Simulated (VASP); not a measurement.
## Si5C: relaxation of cell and atoms with PBE

Crystal: Si5C.

```
CELL_PARAMETERS angstrom
4.57356 0.00000 0.00000
-2.28678 3.96082 0.00000
0.00000 0.00000 4.90168
ATOMIC_POSITIONS crystal
Si 0.66667 0.00000 0.00000
Si 0.33333 0.33333 0.00000
Si 0.00000 0.66667 0.00000
Si 0.66667 0.33333 0.50000
Si 0.33333 0.66667 0.50000
C 0.00000 0.00000 0.50000
```

```
Program                : VASP 6.6.1
Task                   : relaxation of cell and atoms
Functional             : PBE
Potentials or basis    : VASP PAW PBE potentials, release 64 (Si, C)
Cutoff                 : 600 eV
k mesh                 : 6 × 6 × 4
Occupations            : gaussian, width 0.1 eV
Spin                   : no spin polarisation
Dipole correction      : no
Further INCAR settings : ALGO = Normal; EDIFF = 1e-07; IBRION = 2; EDIFFG = -0.04; NSW = 90; ISIF = 3
```

The relaxed volume is 12.83 Å³/atom, the relaxed cell is a = 4.527 Å, b = 4.527 Å, c = 4.339 Å, α = 90.00°, β = 90.00°, γ = 120.00° and the space group after relaxing (to 0.1 Å) is P-62m (No. 189). The energy gained by relaxing is 87.4 meV/atom and the ionic steps are 14. The pressure after relaxing is -0.2 GPa and the largest force after relaxing is 0.020 eV/Å. The band gap on the k mesh is zero (bands 12 and 13 overlap by 4.83 eV).

Forces in eV/Å, atoms in the order of the input:
```
Si   0.020  0.000  0.000
Si  -0.010 -0.017  0.000
Si  -0.010  0.017  0.000
Si   0.000  0.000  0.000
Si   0.000  0.000  0.000
C    0.000  0.000  0.000
```

Stress tensor (GPa, compression positive):
```
-0.12  0.00  0.00
 0.00 -0.12  0.00
 0.00  0.00 -0.28
```

The path:
```tsv
step	energy change (eV)	largest force (eV/Å)	pressure (GPa)	volume (Å³)
1	0.0000	0.1003	-9.77	88.79
2	-0.3576	0.0729	0.74	77.69
3	-0.3587	0.0721	0.10	78.20
4	-0.3974	0.0993	0.16	77.75
5	-0.4893	0.1043	0.95	76.27
6	-0.2590	0.8453	7.59	72.76
7	-0.4779	0.3511	2.45	74.96
8	-0.5099	0.2403	1.84	75.61
9	-0.5109	0.2058	1.57	75.79
10	-0.5111	0.2201	1.67	75.72
11	-0.5116	0.0889	-1.41	77.94
12	-0.5208	0.1500	0.07	76.82
13	-0.5226	0.0718	-0.32	77.13
14	-0.5243	0.0200	-0.18	77.01
```

Final structure:
```
Si C
1.0
     4.52690    0.00000    0.00000
    -2.26345    3.92041    0.00000
     0.00000    0.00000    4.33898
Si C
5 1
Direct
  0.67630 0.00000 0.00000
  0.32370 0.32370 0.00000
  0.00000 0.67630 0.00000
  0.66667 0.33333 0.50000
  0.33333 0.66667 0.50000
  0.00000 0.00000 0.50000
```

Levels at points of the mesh, in eV from the Fermi level:
| k point | band 10 | band 11 | band 12 | band 13 | band 14 | band 15 |
| --- | --- | --- | --- | --- | --- | --- |
| (0.00, 0.00, 0.00) | -1.21 | -0.69 | -0.07 | -0.07 | 0.64 | 1.16 |
| (0.50, 0.00, 0.00) | -1.68 | -1.49 | -0.11 | 0.17 | 0.38 | 0.54 |
| (0.00, 0.00, 0.50) | -3.82 | -3.60 | -3.60 | -3.44 | -3.44 | 0.48 |
| (0.50, 0.00, 0.50) | 0.60 | 0.86 | 1.40 | 2.02 | 2.04 | 2.65 |

It took 2.8 min on 1 thread of Intel(R) Xeon(R) 6975P-C (Granite Rapids), on a shared host, peak memory 0.25 GiB.
